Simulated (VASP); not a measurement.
A run of VASP 6.6.1:

Contents of INCAR:

```
SYSTEM = Cs3SeBr
PREC = Accurate ; ENCUT = 500
EDIFF = 1E-6 ; ISMEAR = 0
SIGMA = 0.05 ; LREAL = .FALSE.
LASPH = .TRUE. ; NELM = 120
ALGO = Normal ; ISIF = 2
LWAVE = .FALSE. ; LCHARG = .FALSE.
GGA = PS ; NBANDS = 28
GGA_COMPAT = .FALSE.
```

File KPOINTS:

```
Automatic mesh
0
G
  4 4 4
  0 0 0
```

POSCAR

```
Cs3SeBr
1.0
    7.3000000000      0.0000000000      0.0000000000
    0.0000000000      7.3000000000      0.0000000000
    0.0000000000      0.0000000000      7.3000000000
Br Se Cs
1 1 3
Direct
    0.0000000000      0.0000000000      0.0000000000
    0.5000000000      0.5000000000      0.5000000000
    0.5000000000      0.5000000000      0.0000000000
    0.5000000000      0.0000000000      0.5000000000
    0.0000000000      0.5000000000      0.5000000000
```

Potentials or basis: VASP PAW PBE potentials, release 64 (Br, Se, Cs_sv).

Command:

```bash
$ cat potpaw_PBE.64/Br/POTCAR potpaw_PBE.64/Se/POTCAR potpaw_PBE.64/Cs_sv/POTCAR > POTCAR
$ mpirun -np 1 vasp_std > vasp.out
```

Hardware: 1 thread of Intel Xeon 8481C, with other jobs on the host.

**Question.** How long does it take, and how much memory?

**Answer.** Run time: 2.3 min on 1 thread of Intel Xeon 8481C (shared host), peak memory 0.43 GiB. Counts: scf iterations 16, k points 10.
